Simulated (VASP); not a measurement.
# La2Ta (I4/mmm) in VASP: single point with PBE

Aim: the single point of La2Ta with PBE.

Program: VASP 6.6.1. These are calculated values, not measurements. Logs are shortened: lines on timing, memory, paths and dates and some standing lists are left out, and cuts for length are marked.

### 1 The cell of the first run

The structure is tetragonal, space group I4/mmm (No. 139). The conventional cell has a = 3.988 Å, b = 3.988 Å, c = 10.826 Å, α = 90.00°, β = 90.00°, γ = 90.00°. Within 4.2 Å of La (site symmetry 4mm) lie 9 La at 3.19 to 3.99 Å and 5 Ta at 3.24 to 3.82 Å. Within 4.3 Å of Ta (site symmetry 4/mmm) lie 10 La at 3.24 to 3.82 Å and 4 Ta at 3.99 Å.

The cell was generated, and may not be a known phase.

### 2 Single point, PBE

Input file INCAR:

```
SYSTEM = La2Ta
PREC = Accurate ; ENCUT = 500
EDIFF = 1E-6 ; ISMEAR = 0
SIGMA = 0.1 ; LREAL = .False.
LASPH = .True. ; NELM = 200
ALGO = Normal ; ISIF = 2
LWAVE = .False. ; LCHARG = .False.
GGA = PE ; NBANDS = 24
GGA_COMPAT = .False. ; LMAXMIX = 6
```

Input file KPOINTS:

```
Automatic mesh
0
Gamma
  6 6 6
  0 0 0
```

Input file POSCAR:

```
La2Ta
1.0
   -1.9941253575      1.9941253575      5.4132098048
    1.9941253575     -1.9941253575      5.4132098048
    1.9941253575      1.9941253575     -5.4132098048
La Ta
2 1
Direct
    0.1472228136      0.1472228136      0.0000000000
    0.8527771864      0.8527771864      0.0000000000
    0.5000000000      0.5000000000      0.0000000000
```

Potentials or basis: VASP PAW PBE potentials, release 64 (La, Ta_pv).

Started as:

```console
$ cat potpaw_PBE.64/La/POTCAR potpaw_PBE.64/Ta_pv/POTCAR > POTCAR
$ mpirun -np 1 vasp_std > vasp.out
```

OUTCAR:

```text
SYSTEM = La2Ta
   PREC = Accurate
   ENCUT = 500
   EDIFF = 1E-6
   ISMEAR = 0
   LREAL = .False.
   LASPH = .True.
   NELM = 200
   ISIF = 2
   GGA = PE

 ion  position               nearest neighbor table
   1  0.147  0.147  0.000-   2 3.19   3 3.24   3 3.24   3 3.24   3 3.24   2 3.59   2 3.59   2 3.59
                             2 3.59
   2  0.853  0.853  0.000-   1 3.19   3 3.24   3 3.24   3 3.24   3 3.24   1 3.59   1 3.59   1 3.59
                             1 3.59
   3  0.500  0.500  0.000-   1 3.24   1 3.24   1 3.24   2 3.24   2 3.24   2 3.24   1 3.24   2 3.24

  LATTYP: Found a body centered tetragonal cell.
 ALAT       =     3.9882507150
 C/A-ratio  =     2.7145784915

  Lattice vectors:

 A1 = (  -1.9941253575,   1.9941253575,   5.4132098048)
 A2 = (   1.9941253575,  -1.9941253575,   5.4132098048)
 A3 = (   1.9941253575,   1.9941253575,  -5.4132098048)

Analysis of symmetry for initial positions (statically):
=====================================================================
 Subroutine PRICEL returns:
 Original cell was already a primitive cell.

 Routine SETGRP: Setting up the symmetry group for a
 body centered tetragonal supercell.

 Subroutine GETGRP returns: Found 16 space group operations
 (whereof 16 operations were pure point group operations)
 out of a pool of 16 trial point group operations.

The static configuration has the point symmetry D_4h.

Analysis of symmetry for dynamics (positions and initial velocities):
=====================================================================
 Subroutine PRICEL returns:
 Original cell was already a primitive cell.

 Routine SETGRP: Setting up the symmetry group for a
 body centered tetragonal supercell.

 Subroutine GETGRP returns: Found 16 space group operations
 (whereof 16 operations were pure point group operations)
 out of a pool of 16 trial point group operations.

The dynamic configuration has the point symmetry D_4h.

 Subroutine INISYM returns: Found 16 space group operations
 (whereof 16 operations are pure point group operations),
 and found     1 'primitive' translations

----------------------------------------------------------------------------------------

                                     Primitive cell

  volume of cell :      86.1033

  direct lattice vectors                    reciprocal lattice vectors
    -1.994125357  1.994125357  5.413209805     0.000000000  0.250736494  0.092366640
     1.994125357 -1.994125357  5.413209805     0.250736494  0.000000000  0.092366640
     1.994125357  1.994125357 -5.413209805     0.250736494  0.250736494  0.000000000

  length of vectors
     6.103762141  6.103762141  6.103762141     0.267208505  0.267208505  0.354594950

  position of ions in fractional coordinates (direct lattice)
     0.147222814  0.147222814  0.000000000
     0.852777186  0.852777186  0.000000000
     0.500000000  0.500000000  0.000000000

  ion indices of the primitive-cell ions
   primitive index   ion index
                 1           1
                 2           2
                 3           3

----------------------------------------------------------------------------------------

 KPOINTS: Automatic mesh

Automatic generation of k-mesh.
 Grid dimensions read from file:
 generate k-points for:    6    6    6

 Generating k-lattice:

  Cartesian coordinates                     Fractional coordinates (reciprocal lattice)
     0.000000000  0.041789416  0.015394440     0.166666667  0.000000000 -0.000000000
     0.041789416  0.000000000  0.015394440     0.000000000  0.166666667 -0.000000000
     0.041789416  0.041789416  0.000000000     0.000000000  0.000000000  0.166666667

  Length of vectors
     0.044534751  0.044534751  0.059099158

  Shift w.r.t. Gamma in fractional coordinates (k-lattice)
     0.000000000  0.000000000  0.000000000

 Subroutine IBZKPT returns following result:
 ===========================================

 Found     30 irreducible k-points:

 Following reciprocal coordinates:
            Coordinates               Weight
  0.000000  0.000000  0.000000      1.000000
  0.166667  0.000000 -0.000000      8.000000
  0.333333  0.000000  0.000000      8.000000
  0.500000  0.000000 -0.000000      4.000000
  0.166667  0.166667  0.000000      8.000000
  0.333333  0.166667 -0.000000     16.000000
[... 16 lines left out ...]
 -0.333333 -0.333333  0.166667      8.000000
 -0.166667 -0.333333  0.166667      8.000000
 [... further k-points ...]
   k-points           NKPTS =     30   k-points in BZ     NKDIM =     30   number of bands    NBANDS=     24
   number of dos      NEDOS =    301   number of ions     NIONS =      3
   total plane-waves  NPLWV = 110592
   dimension x,y,z NGX =    48 NGY =   48 NGZ =   48
   dimension x,y,z NGXF=    96 NGYF=   96 NGZF=   96
   ions per type =               2   1
   NGX,Y,Z   is equivalent  to a cutoff of  13.07, 13.07, 13.07 a.u.
   NGXF,Y,Z  is equivalent  to a cutoff of  26.15, 26.15, 26.15 a.u.
 SYSTEM =  La2Ta
   PREC   = accura    normal or accurate (medium, high low for compatibility)
   ISTART =      0    job   : 0-new  1-cont  2-samecut
   ICHARG =      2    charge: 1-file 2-atom 10-const
   ISPIN  =      1    spin polarized calculation?
   LNONCOLLINEAR =      F non collinear calculations
   LSORBIT =      F    spin-orbit coupling
   LASPH  =      T    aspherical Exc in radial PAW
   ENCUT  =  500.0 eV  36.75 Ry    6.06 a.u.  11.13 11.13 11.13*2*pi/ulx,y,z
   NELM   =    200;   NELMIN=  2; NELMDL= -5     # of ELM steps
   EDIFF  = 0.1E-05   stopping-criterion for ELM
   LREAL  =      F    real-space projection
   EDIFFG = 0.1E-04   stopping-criterion for IOM
   NSW    =      0    number of steps for IOM
   IBRION =     -1    ionic relax: 0-MD 1-quasi-New 2-CG
   NFREE  =      0    steps in history (QN), initial steepest desc. (CG)
   ISIF   =      2    stress and relaxation
   ISYM   =      2    0-nonsym 1-usesym 2-fastsym
   POTIM  = 0.5000    time-step for ionic-motion
   TEBEG  =    0.0;   TEEND  =   0.0 temperature during run
   PSTRESS=    0.0 pullay stress
   NELECT =      33.0000    total number of electrons
   NUPDOWN=      -1.0000    fix difference up-down
   EMIN   =  10.00;   EMAX   =-10.00  energy-range for DOS
   EFERMI =   0.00;   METHOD = LEGACY
   ISMEAR =     0;   SIGMA  =   0.10  broadening in eV -4-tet -1-fermi 0-gaus
   EFERMI_NEDOS =   21; number of points for ismear=-14 and -15
   IALGO  =     38    algorithm
   IMIX   =      4    mixing-type and parameters
     AMIX     =   0.40;   BMIX     =  1.00
     AMIX_MAG =   1.60;   BMIX_MAG =  1.00
  volume/ion in A,a.u.               =      28.70       193.68
  Fermi-wavevector in a.u.,A,eV,Ry     =   1.189158  2.247183 19.239954  1.414097
  Thomas-Fermi vector in A             =   2.325272
   LORBIT       =      0    0 simple, 1 ext, 2 COOP (PROOUT), +10 PAW based schemes
   GGA     = PE    functional components
   LHFCALC =     F    Hartree Fock is set to
   AEXX    =    0.0000 exact exchange contribution
   IVDW    =     0    specifies the selected vdW correction
   LEPSILON=     F    determine dielectric tensor
   LRPA    =     F    only Hartree local field effects (RPA)
 non-spin polarized calculation
 Gauss-broadening in eV      SIGMA  =   0.10
  energy-cutoff  :      500.00
  volume of cell :       86.10
 maximum number of plane-waves:      2204
 NGX is ok and might be reduce to    48

 number of electron      33.0000000 magnetization

 Free energy of the ion-electron system (eV)
  ---------------------------------------------------
  ext. energy  EPLUGINS =         0.00000000
  ---------------------------------------------------
  free energy    TOTEN  =       -20.01224369 eV

  energy without entropy =      -19.99212251  energy(sigma->0) =      -20.00218310

 E-fermi :   7.9044     XC(G=0): -10.5240

 val. band max:        7.8865864806   @ k =   0.0000   0.0000   0.0000
 cond. band min:       7.9045064029   @ k =  -0.1667  -0.1667   0.1667
 fundamental gap:      0.0179199223
 Fermi energy:         7.9044387579

 k-point     1 :       0.0000    0.0000    0.0000
  band No.  band energies     occupation
      1     -26.4786      2.00000
      2     -26.4163      2.00000
      3     -26.4163      2.00000
      4     -24.3691      2.00000
      5     -23.9568      2.00000
      6      -9.1185      2.00000
[... 16 lines left out ...]
     23      10.1626      0.00000
     24      10.1970      0.00000

 k-point     2 :       0.1667    0.0000   -0.0000
  band No.  band energies     occupation
      1     -26.4761      2.00000
      2     -26.4278      2.00000
      3     -26.4155      2.00000
      4     -24.3330      2.00000
      5     -23.9735      2.00000
      6      -9.0545      2.00000
[... 16 lines left out ...]
     23      10.0256      0.00000
     24      10.0371      0.00000

 k-point     3 :       0.3333    0.0000    0.0000
  band No.  band energies     occupation
      1     -26.4710      2.00000
      2     -26.4500      2.00000
      3     -26.4140      2.00000
      4     -24.2520      2.00000
      5     -24.0162      2.00000
      6      -8.9488      2.00000
[... 16 lines left out ...]
     23      10.1379      0.00000
     24      10.2730      0.00000

 k-point     4 :       0.5000    0.0000   -0.0000
  band No.  band energies     occupation
      1     -26.4685      2.00000
      2     -26.4607      2.00000
      3     -26.4132      2.00000
      4     -24.2001      2.00000
      5     -24.0491      2.00000
      6      -8.9136      2.00000
[... 16 lines left out ...]
     23      10.2646      0.00000
     24      10.3365      0.00000

 k-point     5 :       0.1667    0.1667    0.0000
  band No.  band energies     occupation
      1     -26.4744      2.00000
      2     -26.4293      2.00000
      3     -26.4221      2.00000
      4     -24.2925      2.00000
      5     -23.9976      2.00000
      6      -8.9629      2.00000
[... 451 lines left out ...]
 k-point    22 :      -0.1667    0.5000    0.1667
  band No.  band energies     occupation
      1     -26.4721      2.00000
      2     -26.4498      2.00000
      3     -26.4140      2.00000
      4     -24.2064      2.00000
      5     -24.0631      2.00000
      6      -8.8735      2.00000
[... 16 lines left out ...]
     23      10.1714      0.00000
     24      10.3085      0.00000

 k-point    23 :      -0.3333   -0.3333    0.1667
  band No.  band energies     occupation
      1     -26.4761      2.00000
      2     -26.4291      2.00000
      3     -26.4221      2.00000
      4     -24.2313      2.00000
      5     -24.0606      2.00000
      6      -8.7832      2.00000
[... 16 lines left out ...]
     23      10.2898      0.00000
     24      10.3903      0.00000

 k-point    24 :      -0.1667   -0.3333    0.1667
  band No.  band energies     occupation
      1     -26.4779      2.00000
      2     -26.4276      2.00000
      3     -26.4155      2.00000
      4     -24.2856      2.00000
      5     -24.0228      2.00000
      6      -8.8913      2.00000
[... 16 lines left out ...]
     23      10.0460      0.00000
     24      10.1878      0.00000

 [... further k-points ...]
[... 5 lines left out ...]
  --------------------------------------------------------------------------------------
  -------------------------------------------------------------------------------------
  Total       -0.3620378     -0.3620378      0.2081758      0.0000000      0.0000000      0.0000000
  in kB       -6.7366623     -6.7366623      3.8736552      0.0000000      0.0000000      0.0000000
  external PRESSURE =      -3.1998898 kB  Pullay stress =       0.0000000 kB

 VOLUME and BASIS-vectors are now :
 -----------------------------------------------------------------------------
  energy-cutoff  :      500.00
  volume of cell :       86.10
      direct lattice vectors                 reciprocal lattice vectors
    -1.994125357  1.994125357  5.413209805     0.000000000  0.250736494  0.092366640
     1.994125357 -1.994125357  5.413209805     0.250736494  0.000000000  0.092366640
     1.994125357  1.994125357 -5.413209805     0.250736494  0.250736494  0.000000000

 POSITION                                       TOTAL-FORCE (eV/Angst)
 -----------------------------------------------------------------------------------
      0.00000      0.00000      1.59390        -0.000000     -0.000000     -0.009052
      0.00000      0.00000      9.23252         0.000000      0.000000      0.009052
      0.00000      0.00000      5.41321        -0.000000     -0.000000     -0.000000
 -----------------------------------------------------------------------------------
    total drift:                                0.000000     -0.000000      0.000000

  FREE ENERGIE OF THE ION-ELECTRON SYSTEM (eV)
  ---------------------------------------------------
  free  energy   TOTEN  =       -20.0122436908 eV

  energy  without entropy=      -19.9921225100  energy(sigma->0) =      -20.00218310
```

Run time: 2.3 min. Hardware: 1 thread of Intel Xeon (Emerald Rapids), shared host; peak memory 0.37 GiB.

What came out:

* Free energy: -20.0122 eV
* Pressure: -0.3 GPa
* Largest force: 0.009 eV/Å
* Band gap on the k mesh: zero (an odd number of electrons rules out a gap without spin polarisation)

Forces in eV/Å, atoms in the order of the input:
```
La   0.000  0.000 -0.009
La   0.000  0.000  0.009
Ta   0.000  0.000  0.000
```

Stress tensor (GPa, compression positive):
```
-0.67  0.00  0.00
 0.00 -0.67  0.00
 0.00  0.00  0.39
```

Levels at points of the mesh, in eV from the Fermi level:
```csv
k point,band 14,band 15,band 16,band 17,band 18,band 19
"(0.00, 0.00, 0.00)",-0.94,-0.72,-0.11,-0.02,0.85,0.85
"(0.50, 0.00, 0.00)",-1.24,-0.95,-0.70,-0.20,0.35,1.13
"(0.50, 0.50, 0.00)",-0.55,-0.06,0.08,0.12,0.22,1.16
"(0.50, 0.50, 0.50)",-1.73,-1.61,0.06,0.44,0.44,0.94
```

Caveat: spin-orbit coupling is left out, which moves the levels of the heavy elements.
